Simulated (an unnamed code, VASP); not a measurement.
## Al4Cu: VASP beside the unnamed code

```
Al Cu
1.0
    -1.41658    1.41658    9.55633
     1.41658   -1.41658    9.55633
     1.41658    1.41658   -9.55633
Al Cu
4 1
Cartesian
  0.0000 0.0000 11.2389
  0.0000 0.0000 3.7475
  0.0000 0.0000 15.3651
  0.0000 0.0000 7.8737
  0.0000 0.0000 0.0000
```

Alike in both runs: task single point; functional PBE; k mesh 8 × 8 × 8; occupations gaussian, width 0.1 eV; no spin polarisation.

|  | VASP | unnamed code |
| --- | --- | --- |
| version | VASP 6.6.1 | unnamed code |
| potentials or method | VASP PAW PBE potentials, release 64 (Al, Cu) | scalar-relativistic, plane waves, PAW |
| plane-wave cutoff (eV) | 520 | 420 |
| valence electrons in the cell | 23 | 31 |

|  | VASP | unnamed code | unnamed code less VASP |
| --- | --- | --- | --- |
| gap on the k mesh at the Fermi level (eV) | none | none | - |
| pressure (GPa) | 0.4 | 0.1 | -0.35 |
| traceless stress, the component that is largest in VASP (GPa) | -1.37 | -1.41 | -0.048 |
| rms of the force components (eV/Å) | 0.093 | 0.090 | -0.0032 |

Atom by atom the forces differ by 0.007 eV/Å (rms over components). A gap of «none» marks a metal or a gap that the smearing closes. VASP's potentials hold 23 valence electrons a cell and the unnamed code's 31, so a difference there can come from the potentials and not from the codes.

The k mesh is coarse, so the values compare programs but aren't converged.

Run times:

|  | VASP | unnamed code |
| --- | --- | --- |
| wall time | not given | 2.5 s |
| run on | 1 core | 1 thread |
| processor | Intel Xeon 6975P-C (Granite Rapids) | Intel Xeon 6975P-C (Granite Rapids) |
| launch command | `mpirun -np 1 vasp_std > vasp.out` | `dft run input.yaml --threads 1 --pin off --max-ram 3072MiB --backend cpu --events-out ev --progress --plain --runs-dir out` |

Each time is that of a single run on a shared host, so it is rough. A run may also have computed things that aren't shown. The unnamed code was a development build. These times show the scale of the cost.
